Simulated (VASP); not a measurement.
Crystal: AlGa2As3.

```xyz
6
Lattice="6.1771 0.0000 0.0000 -3.0886 5.3495 0.0000 0.0000 0.0000 3.4310" Properties=species:S:1:pos:R:3 pbc="T T T"
Al    0.0000    0.0000    0.0000
Ga    0.0000    3.5664    0.0000
Ga    3.0886    1.7832    0.0000
As    3.0886    0.0000    1.7155
As    1.5443    2.6748    1.7155
As   -1.5443    2.6748    1.7155
```

The cell was generated, and may not be a known phase.

* Program: VASP 6.6.1
* Task: relaxation of cell and atoms
* Functional: PBE
* Potentials or basis: VASP PAW PBE potentials, release 64 (Al, Ga_d, As_d)
* Cutoff: 510 eV
* k mesh: 3 × 3 × 6
* Occupations: gaussian, width 0.1 eV
* Spin: no spin polarisation

At the start: pressure 15.6 GPa; volume 18.90 Å³/atom.

Question: How do energy, volume and symmetry change on relaxing?

Answer: Over 6 steps the energy falls by 171.0 meV/atom and the volume is 23.06 Å³/atom (+22.0 %); space group P6/mmm (No. 191, to 0.1 Å) before and after.

Step by step:
```csv
step,energy change (eV),largest force (eV/Å),pressure (GPa),volume (Å³)
1,0.0000,0.0000,15.61,113.38
2,-0.9428,0.0000,-2.80,146.33
3,-1.0236,0.0000,0.10,137.61
4,-1.0235,0.0000,-0.11,138.12
5,-1.0256,0.0000,-0.13,138.26
6,-1.0260,0.0000,-0.14,138.35
```

Final structure:
```
Al Ga As
1.0
     6.59725    0.00000    0.00000
    -3.29863    5.71339    0.00000
     0.00000    0.00000    3.67050
Al Ga As
1 2 3
Direct
  0.00000 0.00000 0.00000
  0.33333 0.66667 0.00000
  0.66667 0.33333 0.00000
  0.50000 0.00000 0.50000
  0.50000 0.50000 0.50000
  0.00000 0.50000 0.50000
```

Caveat: the k points lie up to 0.37 Å⁻¹ apart in the final cell, too coarse for converged energies and pressures of a metal; the volume moved by over 15 % at a fixed basis, so the end points are rough.

The PBE cell relaxation behind this (6 atoms in its input) needed 6.4 min of wall time on one MPI rank of AMD EPYC 7R13 (Zen 3). Command: `mpirun -np 1 vasp_std > vasp.out`. The host was shared with other jobs, which can slow a run.
